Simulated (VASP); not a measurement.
# MgS (I4/mmm) in VASP: a series of runs

MgS is run at these levels: PBE; tasks: single point.

Everything below comes from runs of VASP 6.6.1. Logs are shortened: lines on timing, memory, paths and dates and some standing lists are left out, and cuts for length are marked.

### Step 1. The cell of the first run

It takes space group I4/mmm (No. 139, tetragonal). Conventional cell: a = 3.941 Å, b = 3.941 Å, c = 5.049 Å, α = 90.00°, β = 90.00°, γ = 90.00°. Within 3.3 Å of Mg (site symmetry 4/mmm) lie 6 S at 2.52 to 2.79 Å. Within 3.3 Å of S (site symmetry 4/mmm) lie 6 Mg at 2.52 to 2.79 Å.

### Step 2. Single point, PBE

INCAR

```
SYSTEM = MgS
ALGO = Normal ; EDIFF = 1E-6
ENCUT = 600 ; GGA = PE
GGA_COMPAT = .FALSE. ; ISIF = 2
ISMEAR = 0 ; LASPH = .TRUE.
LCHARG = .FALSE. ; LREAL = .FALSE.
LWAVE = .FALSE. ; NBANDS = 16
NELM = 120 ; PREC = Accurate
SIGMA = 0.02
```

KPOINTS

```
k-points
0
G
  8 8 6
  0 0 0
```

POSCAR

```
MgS
1.0
    3.9414296000      0.0000000000      0.0000000000
    0.0000000000      3.9414296000      0.0000000000
    0.0000000000      0.0000000000      5.0486543044
Mg S
2 2
Direct
    0.0000000000      0.0000000000      0.0000000000
    0.5000000000      0.5000000000      0.5000000000
    0.5000000000      0.5000000000      0.0000000000
    0.0000000000      0.0000000000      0.5000000000
```

Potentials or basis: VASP PAW PBE potentials, release 64 (Mg, S).

Started as:

```console
$ cat potpaw_PBE.64/Mg/POTCAR potpaw_PBE.64/S/POTCAR > POTCAR
$ mpirun -np 1 vasp_std > vasp.out
```

OUTCAR:

```text
SYSTEM = MgS
   EDIFF = 1E-6
   ENCUT = 600
   GGA = PE
   ISIF = 2
   ISMEAR = 0
   LASPH = .TRUE.
   LREAL = .FALSE.
   NELM = 120
   PREC = Accurate

 ion  position               nearest neighbor table
   1  0.000  0.000  0.000-   4 2.52   4 2.52   3 2.79   3 2.79   3 2.79   3 2.79
   2  0.500  0.500  0.500-   3 2.52   3 2.52   4 2.79   4 2.79   4 2.79   4 2.79
   3  0.500  0.500  0.000-   2 2.52   2 2.52   1 2.79   1 2.79   1 2.79   1 2.79
   4  0.000  0.000  0.500-   1 2.52   1 2.52   2 2.79   2 2.79   2 2.79   2 2.79

  LATTYP: Found a simple tetragonal cell.
 ALAT       =     3.9414296000
 C/A-ratio  =     1.2809195690

  Lattice vectors:

 A1 = (   3.9414296000,   0.0000000000,   0.0000000000)
 A2 = (   0.0000000000,   3.9414296000,   0.0000000000)
 A3 = (   0.0000000000,   0.0000000000,   5.0486543044)

Analysis of symmetry for initial positions (statically):
=====================================================================
 Subroutine PRICEL returns following result:

  LATTYP: Found a body centered tetragonal cell.
 ALAT       =     3.9414296000
 C/A-ratio  =     1.2809195690

  Lattice vectors:

 A1 = (  -1.9707148000,  -1.9707148000,  -2.5243271522)
 A2 = (   1.9707148000,   1.9707148000,  -2.5243271522)
 A3 = (   1.9707148000,  -1.9707148000,   2.5243271522)

   2 primitive cells build up your supercell.

 Routine SETGRP: Setting up the symmetry group for a
 simple tetragonal supercell.

 Subroutine GETGRP returns: Found 16 space group operations
 (whereof 16 operations were pure point group operations)
 out of a pool of 16 trial point group operations.

The static configuration has the point symmetry D_4h.

Analysis of symmetry for dynamics (positions and initial velocities):
=====================================================================
 Subroutine PRICEL returns following result:

  LATTYP: Found a body centered tetragonal cell.
 ALAT       =     3.9414296000
 C/A-ratio  =     1.2809195690

  Lattice vectors:

 A1 = (  -1.9707148000,  -1.9707148000,  -2.5243271522)
 A2 = (   1.9707148000,   1.9707148000,  -2.5243271522)
 A3 = (   1.9707148000,  -1.9707148000,   2.5243271522)

   2 primitive cells build up your supercell.

 Routine SETGRP: Setting up the symmetry group for a
 simple tetragonal supercell.

 Subroutine GETGRP returns: Found 16 space group operations
 (whereof 16 operations were pure point group operations)
 out of a pool of 16 trial point group operations.

The dynamic configuration has the point symmetry D_4h.

 Subroutine INISYM returns: Found 16 space group operations
 (whereof 16 operations are pure point group operations),
 and found     2 'primitive' translations

----------------------------------------------------------------------------------------

                                     Primitive cell

  volume of cell :      39.2151

  direct lattice vectors                    reciprocal lattice vectors
    -1.970714800 -1.970714800 -2.524327152     0.000000000 -0.253715048 -0.198072583
     1.970714800  1.970714800 -2.524327152     0.253715048  0.000000000 -0.198072583
     1.970714800 -1.970714800  2.524327152     0.253715048 -0.253715048  0.000000000

  length of vectors
     3.760274088  3.760274088  3.760274088     0.321875867  0.321875867  0.358807262

  position of ions in fractional coordinates (direct lattice)
     0.000000000  0.000000000  0.000000000
     0.500000000  0.500000000  0.000000000

  ion indices of the primitive-cell ions
   primitive index   ion index
                 1           1
                 2           4

----------------------------------------------------------------------------------------

 KPOINTS: k-points

Automatic generation of k-mesh.
 Grid dimensions read from file:
 generate k-points for:    8    8    6

 Generating k-lattice:

  Cartesian coordinates                     Fractional coordinates (reciprocal lattice)
     0.031714381  0.000000000  0.000000000     0.125000000  0.000000000  0.000000000
     0.000000000  0.031714381  0.000000000     0.000000000  0.125000000  0.000000000
     0.000000000  0.000000000  0.033012097     0.000000000  0.000000000  0.166666667

  Length of vectors
     0.031714381  0.031714381  0.033012097

  Shift w.r.t. Gamma in fractional coordinates (k-lattice)
     0.000000000  0.000000000  0.000000000

 Subroutine IBZKPT returns following result:
 ===========================================

 Found     60 irreducible k-points:

 Following reciprocal coordinates:
            Coordinates               Weight
  0.000000  0.000000  0.000000      1.000000
  0.125000  0.000000  0.000000      4.000000
  0.250000  0.000000  0.000000      4.000000
  0.375000  0.000000  0.000000      4.000000
  0.500000  0.000000  0.000000      2.000000
  0.125000  0.125000  0.000000      4.000000
[... 16 lines left out ...]
  0.375000  0.125000  0.166667     16.000000
  0.500000  0.125000  0.166667      8.000000
 [... further k-points ...]
   k-points           NKPTS =     60   k-points in BZ     NKDIM =     60   number of bands    NBANDS=     16
   number of dos      NEDOS =    301   number of ions     NIONS =      4
   total plane-waves  NPLWV =  40960
   dimension x,y,z NGX =    32 NGY =   32 NGZ =   40
   dimension x,y,z NGXF=    64 NGYF=   64 NGZF=   80
   ions per type =               2   2
   NGX,Y,Z   is equivalent  to a cutoff of  13.50, 13.50, 13.17 a.u.
   NGXF,Y,Z  is equivalent  to a cutoff of  26.99, 26.99, 26.34 a.u.
 SYSTEM =  MgS
   PREC   = accura    normal or accurate (medium, high low for compatibility)
   ISTART =      0    job   : 0-new  1-cont  2-samecut
   ICHARG =      2    charge: 1-file 2-atom 10-const
   ISPIN  =      1    spin polarized calculation?
   LNONCOLLINEAR =      F non collinear calculations
   LSORBIT =      F    spin-orbit coupling
   LASPH  =      T    aspherical Exc in radial PAW
   ENCUT  =  600.0 eV  44.10 Ry    6.64 a.u.   7.87  7.87 10.08*2*pi/ulx,y,z
   NELM   =    120;   NELMIN=  2; NELMDL= -5     # of ELM steps
   EDIFF  = 0.1E-05   stopping-criterion for ELM
   LREAL  =      F    real-space projection
   EDIFFG = 0.1E-04   stopping-criterion for IOM
   NSW    =      0    number of steps for IOM
   IBRION =     -1    ionic relax: 0-MD 1-quasi-New 2-CG
   NFREE  =      0    steps in history (QN), initial steepest desc. (CG)
   ISIF   =      2    stress and relaxation
   ISYM   =      2    0-nonsym 1-usesym 2-fastsym
   POTIM  = 0.5000    time-step for ionic-motion
   TEBEG  =    0.0;   TEEND  =   0.0 temperature during run
   PSTRESS=    0.0 pullay stress
   NELECT =      16.0000    total number of electrons
   NUPDOWN=      -1.0000    fix difference up-down
   EMIN   =  10.00;   EMAX   =-10.00  energy-range for DOS
   EFERMI =   0.00;   METHOD = LEGACY
   ISMEAR =     0;   SIGMA  =   0.02  broadening in eV -4-tet -1-fermi 0-gaus
   EFERMI_NEDOS =   21; number of points for ismear=-14 and -15
   IALGO  =     38    algorithm
   IMIX   =      4    mixing-type and parameters
     AMIX     =   0.40;   BMIX     =  1.00
     AMIX_MAG =   1.60;   BMIX_MAG =  1.00
  volume/ion in A,a.u.               =      19.61       132.32
  Fermi-wavevector in a.u.,A,eV,Ry     =   0.963726  1.821179 12.636664  0.928769
  Thomas-Fermi vector in A             =   2.093297
   LORBIT       =      0    0 simple, 1 ext, 2 COOP (PROOUT), +10 PAW based schemes
   GGA     = PE    functional components
   LHFCALC =     F    Hartree Fock is set to
   AEXX    =    0.0000 exact exchange contribution
   IVDW    =     0    specifies the selected vdW correction
   LEPSILON=     F    determine dielectric tensor
   LRPA    =     F    only Hartree local field effects (RPA)
 non-spin polarized calculation
 Gauss-broadening in eV      SIGMA  =   0.02
  energy-cutoff  :      600.00
  volume of cell :       78.43
 maximum number of plane-waves:      2652
 NGX is ok and might be reduce to    32

 number of electron      16.0000001 magnetization

 Free energy of the ion-electron system (eV)
  ---------------------------------------------------
  ext. energy  EPLUGINS =         0.00000000
  ---------------------------------------------------
  free energy    TOTEN  =       -16.76708436 eV

  energy without entropy =      -16.76708436  energy(sigma->0) =      -16.76708436

 E-fermi :   3.0412     XC(G=0):  -9.2386

 val. band max:        2.9564043216   @ k =   0.0000   0.0000   0.0000
 cond. band min:       5.2002586930   @ k =   0.0000   0.0000   0.0000
 fundamental gap:      2.2438543713
 Fermi energy:         3.0411562044

 k-point     1 :       0.0000    0.0000    0.0000
  band No.  band energies     occupation
      1      -9.3106      2.00000
      2      -7.7963      2.00000
      3      -0.7988      2.00000
      4       1.1111      2.00000
      5       1.1111      2.00000
      6       2.4685      2.00000
[... 8 lines left out ...]
     15      12.3938      0.00000
     16      13.5167      0.00000

 k-point     2 :       0.1250    0.0000    0.0000
  band No.  band energies     occupation
      1      -9.2327      2.00000
      2      -7.8132      2.00000
      3      -0.6970      2.00000
      4       0.7403      2.00000
      5       1.1905      2.00000
      6       2.3251      2.00000
[... 8 lines left out ...]
     15      11.6035      0.00000
     16      12.8758      0.00000

 k-point     3 :       0.2500    0.0000    0.0000
  band No.  band energies     occupation
      1      -9.0125      2.00000
      2      -7.8861      2.00000
      3      -0.3984      2.00000
      4       0.1074      2.00000
      5       1.2939      2.00000
      6       1.4180      2.00000
[... 8 lines left out ...]
     15      11.1208      0.00000
     16      12.0758      0.00000

 k-point     4 :       0.3750    0.0000    0.0000
  band No.  band energies     occupation
      1      -8.6929      2.00000
      2      -8.0599      2.00000
      3      -0.2565      2.00000
      4       0.0742      2.00000
      5       0.3917      2.00000
      6       1.3275      2.00000
[... 8 lines left out ...]
     15      11.0501      0.00000
     16      11.5548      0.00000
[... 324 lines left out ...]
 k-point    22 :       0.2500    0.1250    0.1667
  band No.  band energies     occupation
      1      -8.8715      2.00000
      2      -7.9520      2.00000
      3      -0.6415      2.00000
      4       0.4870      2.00000
      5       0.5593      2.00000
      6       1.3902      2.00000
[... 8 lines left out ...]
     15      11.5702      0.00000
     16      12.4228      0.00000

 k-point    23 :       0.3750    0.1250    0.1667
  band No.  band energies     occupation
      1      -8.5840      2.00000
      2      -8.0646      2.00000
      3      -0.7580      2.00000
      4      -0.1789      2.00000
      5       0.6565      2.00000
      6       1.7051      2.00000
[... 8 lines left out ...]
     15      11.0364      0.00000
     16      11.4958      0.00000

 k-point    24 :       0.5000    0.1250    0.1667
  band No.  band energies     occupation
      1      -8.2878      2.00000
      2      -8.2878      2.00000
      3      -0.6539      2.00000
      4      -0.6539      2.00000
      5       1.1482      2.00000
      6       1.1482      2.00000
[... 8 lines left out ...]
     15      10.9802      0.00000
     16      10.9802      0.00000

 [... further k-points ...]
[... 5 lines left out ...]
  --------------------------------------------------------------------------------------
  -------------------------------------------------------------------------------------
  Total       -3.3495237     -3.3495237     -0.1246129      0.0000000      0.0000000     -0.0000000
  in kB      -68.4243136    -68.4243136     -2.5456022      0.0000000      0.0000000     -0.0000000
  external PRESSURE =     -46.4647431 kB  Pullay stress =       0.0000000 kB

 VOLUME and BASIS-vectors are now :
 -----------------------------------------------------------------------------
  energy-cutoff  :      600.00
  volume of cell :       78.43
      direct lattice vectors                 reciprocal lattice vectors
     3.941429600  0.000000000  0.000000000     0.253715048  0.000000000  0.000000000
     0.000000000  3.941429600  0.000000000     0.000000000  0.253715048  0.000000000
     0.000000000  0.000000000  5.048654304     0.000000000  0.000000000  0.198072583

 POSITION                                       TOTAL-FORCE (eV/Angst)
 -----------------------------------------------------------------------------------
      0.00000      0.00000      0.00000        -0.000000     -0.000000      0.000000
      1.97071      1.97071      2.52433         0.000000      0.000000      0.000000
      1.97071      1.97071      0.00000         0.000000      0.000000     -0.000000
      0.00000      0.00000      2.52433        -0.000000     -0.000000      0.000000
 -----------------------------------------------------------------------------------
    total drift:                                0.000000     -0.000000     -0.000000

  FREE ENERGIE OF THE ION-ELECTRON SYSTEM (eV)
  ---------------------------------------------------
  free  energy   TOTEN  =       -16.7670843565 eV

  energy  without entropy=      -16.7670843565  energy(sigma->0) =      -16.76708436
```

It took 95 s on 1 thread of Intel Xeon (Emerald Rapids), shared host; peak memory 0.24 GiB.

What came out:

```
Free energy            : -16.7671 eV
Pressure               : -4.6 GPa
Band gap on the k mesh : 2.24 eV
```

Stress tensor (GPa, compression positive):
```
-6.84  0.00  0.00
 0.00 -6.84  0.00
 0.00  0.00 -0.25
```

Caveat: the stress differs along the axes, from -7 to -0 GPa.

### Step 3. Single point, PBE

This run uses another cell than the first one, of 19.30 Å³/atom.

INCAR

```
SYSTEM = MgS
PREC = Accurate
ENCUT = 600
EDIFF = 1E-6
ISMEAR = 0
SIGMA = 0.1
LREAL = .FALSE.
LASPH = .TRUE.
NELM = 120
ALGO = Normal
ISIF = 2
LWAVE = .FALSE.
LCHARG = .TRUE.
GGA = PE
LELF = .TRUE.
LVHAR = .TRUE.
NBANDS = 16
GGA_COMPAT = .FALSE.
```

KPOINTS

```
regular mesh
0
G
  4 4 4
  0 0 0
```

Changes to POSCAR since step 2:

```diff
@@ -4,3 +4,3 @@
     0.0000000000      3.9414296000      0.0000000000
-    0.0000000000      0.0000000000      5.0486543044
+    0.0000000000      0.0000000000      4.9693480794
 Mg S
```

Potentials or basis: VASP PAW PBE potentials, release 64 (Mg, S).

Started as:

```console
$ cat potpaw_PBE.64/Mg/POTCAR potpaw_PBE.64/S/POTCAR > POTCAR
$ mpirun -np 1 vasp_std > vasp.out
```

It took 20 s on 1 thread of Intel Xeon (Emerald Rapids), shared host; peak memory 0.2 GiB.

Results (log left out):

| Item | Value |
| --- | --- |
| Free energy | -16.7433 eV |
| Pressure | -3.3 GPa |
| Band gap on the k mesh | 2.25 eV |

Stress tensor (GPa, compression positive):
```
-6.13  0.00  0.00
 0.00 -6.13  0.00
 0.00  0.00  2.46
```

Levels at points of the mesh, in eV from the valence-band top:
```csv
k point,band 6,band 7,band 8,band 9,band 10,band 11
"(0.00, 0.00, 0.00)",-0.57,0.00,0.00,2.25,2.88,4.23
"(0.50, 0.00, 0.00)",-2.37,-0.87,-0.87,5.05,5.05,6.74
"(0.50, 0.50, 0.00)",-1.97,-1.04,-1.04,2.67,2.67,4.68
"(0.00, 0.00, 0.50)",-1.13,-1.13,-1.13,4.83,4.83,5.65
"(0.50, 0.00, 0.50)",-0.80,-0.59,-0.59,4.13,4.13,6.09
"(0.50, 0.50, 0.50)",-2.85,-2.80,-2.80,5.41,5.41,7.93
```

Caveat: the stress differs along the axes, from -6 to 2 GPa.

### Step 4. Single point, PBE

INCAR

```
SYSTEM = MgS
ALGO = Normal ; EDIFF = 1E-6
ENCUT = 600 ; GGA = PE
GGA_COMPAT = .FALSE. ; ISIF = 2
ISMEAR = 0 ; LASPH = .TRUE.
LCHARG = .FALSE. ; LREAL = .FALSE.
LWAVE = .FALSE. ; NBANDS = 16
NELM = 120 ; PREC = Accurate
SIGMA = 0.02
```

KPOINTS

```
k-points
0
G
  8 8 6
  0 0 0
```

Changes to POSCAR since step 3:

```diff
@@ -4,3 +4,3 @@
     0.0000000000      3.9414296000      0.0000000000
-    0.0000000000      0.0000000000      4.9693480794
+    0.0000000000      0.0000000000      5.0486543031
 Mg S
```

Started as:

```console
$ cat potpaw_PBE.64/Mg/POTCAR potpaw_PBE.64/S/POTCAR > POTCAR
$ mpirun -np 1 vasp_std > vasp.out
```

It took 84 s on 1 thread of Intel Xeon 8481C, shared host; peak memory 0.24 GiB.

Results (log left out):

```
Free energy            : -16.7671 eV
Pressure               : -4.6 GPa
Band gap on the k mesh : 2.24 eV
```

Stress tensor (GPa, compression positive):
```
-6.84  0.00  0.00
 0.00 -6.84  0.00
 0.00  0.00 -0.25
```

Levels at points of the mesh, in eV from the valence-band top:
| k point | band 5 | band 6 | band 7 | band 8 | band 9 | band 10 | band 11 | band 12 |
| --- | --- | --- | --- | --- | --- | --- | --- | --- |
| (0.00, 0.00, 0.00) | -1.85 | -0.49 | 0.00 | 0.00 | 2.24 | 2.80 | 4.33 | 7.60 |
| (0.50, 0.00, 0.00) | -2.28 | -2.28 | -0.80 | -0.80 | 5.08 | 5.08 | 6.64 | 6.64 |
| (0.50, 0.50, 0.00) | -1.87 | -1.87 | -1.07 | -1.07 | 2.60 | 2.60 | 4.71 | 4.71 |
| (0.00, 0.00, 0.50) | -1.06 | -1.06 | -1.06 | -1.06 | 4.73 | 4.73 | 5.70 | 5.70 |
| (0.50, 0.00, 0.50) | -0.74 | -0.74 | -0.56 | -0.56 | 4.16 | 4.16 | 6.17 | 6.17 |
| (0.50, 0.50, 0.50) | -2.78 | -2.78 | -2.67 | -2.67 | 5.27 | 5.27 | 7.88 | 7.88 |

Caveat: the stress differs along the axes, from -7 to -0 GPa. A k mesh can miss the band edges.

### Step 5. Single point, PBE

This run uses another cell than the first one, of 19.30 Å³/atom.

INCAR

```
SYSTEM = MgS
  ALGO = Normal
  EDIFF = 1E-6
  ENCUT = 600
  GGA = PE
  GGA_COMPAT = .FALSE.
  ISIF = 2
  ISMEAR = 0
  LASPH = .TRUE.
  LCHARG = .FALSE.
  LREAL = .FALSE.
  LWAVE = .FALSE.
  NBANDS = 16
  NELM = 120
  PREC = Accurate
  SIGMA = 0.02
```

KPOINTS is that of step 4.

Changes to POSCAR since step 4:

```diff
@@ -4,3 +4,3 @@
     0.0000000000      3.9414296000      0.0000000000
-    0.0000000000      0.0000000000      5.0486543031
+    0.0000000000      0.0000000000      4.9693480794
 Mg S
```

Started as:

```console
$ cat potpaw_PBE.64/Mg/POTCAR potpaw_PBE.64/S/POTCAR > POTCAR
$ mpirun -np 1 vasp_std > vasp.out
```

It took 30 s on 1 thread of Intel Xeon 8481C, shared host; peak memory 0.24 GiB.

Results (log left out):

```
Free energy            : -16.7583 eV
Pressure               : -3.3 GPa
Band gap on the k mesh : 2.25 eV
```

Stress tensor (GPa, compression positive):
```
-6.28  0.00  0.00
 0.00 -6.28  0.00
 0.00  0.00  2.60
```

Levels at points of the mesh, in eV from the valence-band top:
| k point | band 6 | band 7 | band 8 | band 9 | band 10 | band 11 |
| --- | --- | --- | --- | --- | --- | --- |
| (0.00, 0.00, 0.00) | -0.57 | 0.00 | 0.00 | 2.25 | 2.89 | 4.23 |
| (0.50, 0.00, 0.00) | -2.36 | -0.87 | -0.87 | 5.05 | 5.05 | 6.74 |
| (0.50, 0.50, 0.00) | -1.96 | -1.04 | -1.04 | 2.67 | 2.67 | 4.69 |
| (0.00, 0.00, 0.50) | -1.13 | -1.13 | -1.13 | 4.83 | 4.83 | 5.66 |
| (0.50, 0.00, 0.50) | -0.80 | -0.59 | -0.59 | 4.14 | 4.14 | 6.09 |
| (0.50, 0.50, 0.50) | -2.84 | -2.80 | -2.80 | 5.41 | 5.41 | 7.93 |

Caveat: the stress differs along the axes, from -6 to 3 GPa.

### Step 6. The runs side by side

| cell | k mesh | smearing | gap on the mesh (eV) | pressure (GPa) |
| --- | --- | --- | --- | --- |
| a = 3.941, b = 3.941, c = 5.049 Å, 4 atoms | 8 × 8 × 6 | gaussian 0.02 eV | 2.24 | -4.6 |
| a = 3.941, b = 3.941, c = 4.969 Å, 4 atoms | 4 × 4 × 4 | gaussian 0.1 eV | 2.25 | -3.3 |
| a = 3.941, b = 3.941, c = 4.969 Å, 4 atoms | 8 × 8 × 6 | gaussian 0.02 eV | 2.25 | -3.3 |

Alike in all rows: task single point; level PBE; potentials or basis VASP PAW PBE potentials, release 64 (Mg, S); no spin polarisation; cutoff (eV) 600.

Caveats: the stress differs along the axes, from -7 to -0 GPa (at least some runs); the stress differs along the axes, from -6 to 2 GPa (at least some runs); the stress differs along the axes, from -6 to 3 GPa (at least some runs).

Total energies depend on the potentials used, so only differences within one code and one set of settings carry meaning.
